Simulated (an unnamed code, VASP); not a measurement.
Two plane-wave programs on AgCl

```
Ag Cl
1.0
     0.00000    2.44073    2.44073
     2.44073    0.00000    2.44073
     2.44073    2.44073    0.00000
Ag Cl
1 1
Direct
  0.00000 0.00000 0.00000
  0.50000 0.50000 0.50000
```

Alike in both runs: task relaxation of cell and atoms; functional PBEsol; k mesh 15 × 15 × 15; occupations fermi-dirac, width 0.08 eV; no spin polarisation.

|  | VASP | unnamed code |
| --- | --- | --- |
| version | VASP 6.6.1 | unnamed code |
| potentials or method | VASP PAW PBE potentials, release 64 (Ag, Cl) | PAW with the unnamed code's default frozen-core files, scalar-relativistic |
| plane-wave cutoff (eV) | 600 | 420 |
| valence electrons in the cell | 18 | 26 |

The unnamed code gave:

- relaxed volume (Å³/atom): 20.21
- relaxed cell length with the largest relative difference (Å): 3.852

Problem. Estimate VASP's values.

Solution. Relaxed volume (Å³/atom): 20.18; relaxed cell length with the largest relative difference (Å): 3.850.

VASP's potentials were made for PBE, not for PBEsol. VASP's potentials hold 18 valence electrons a cell and the unnamed code's 26, so a difference there can come from the potentials and not from the codes.

Noted on VASP's run: the volume moved by over 15 %.

Time and hardware:

- unnamed code: 30 s of wall time on 1 thread of an Arm Neoverse V1, started by `dft run input.yaml --threads 1 --pin off --max-ram 2048MiB --backend cpu --events-out ev --progress --plain --runs-dir out`.

Each run was timed once on a shared host, so it is rough. The unnamed code's time covers its whole relaxation, of 9 steps. The unnamed code was a development build. These times show the scale of the cost.
